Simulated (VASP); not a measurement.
A run of VASP 6.6.1 is set up as follows.

Contents of INCAR:

```
PREC = Accurate ; ENCUT = 520
EDIFF = 1E-6 ; ISMEAR = 0
SIGMA = 0.1 ; LREAL = False
LASPH = True ; NELM = 100
ALGO = Normal ; ISIF = 2
LWAVE = False ; LCHARG = False
GGA = PE ; NBANDS = 21
```

KPOINTS

```
Automatic mesh
0
Gamma
  14 14 14
```

File POSCAR:

```
Ge
1.0
   -2.5274201573      2.5274201573      1.6544810167
    2.4325917353     -2.4325917353      1.3050712721
    2.8363589236      2.7415305016     -1.4797761444
Ge
2
Direct
    0.2458801149      0.7458801149      0.4917602299
    0.5041198851      0.5041198851      0.0082397701
```

Potentials or basis: VASP PAW PBE potentials, release 64 (Ge_d).

Command:

```console
$ cat potpaw_PBE.64/Ge_d/POTCAR > POTCAR
$ mpirun -np 1 vasp_std > vasp.out
```

Task: Predict the largest force.

Result: 0.069 eV/Å.

Task: What does it give for the band gap on the k mesh?

Result: Zero (bands 14 and 15 overlap by 5.15 eV).

Task: Estimate the pressure.

Result: -2.6 GPa.

Forces on the atoms (eV/Å):
```
Ge  -0.049 -0.049  0.000
Ge   0.049  0.049  0.000
```

Caveat: the cell differs from its parent crystal (strained and its atoms moved).

Timing: the PBE single point behind this (2 atoms in its input) needed 7.1 min of wall time on one MPI rank of Intel Xeon Platinum 8259CL (Skylake/Cascade Lake). The host was shared with other jobs, which can slow a run.
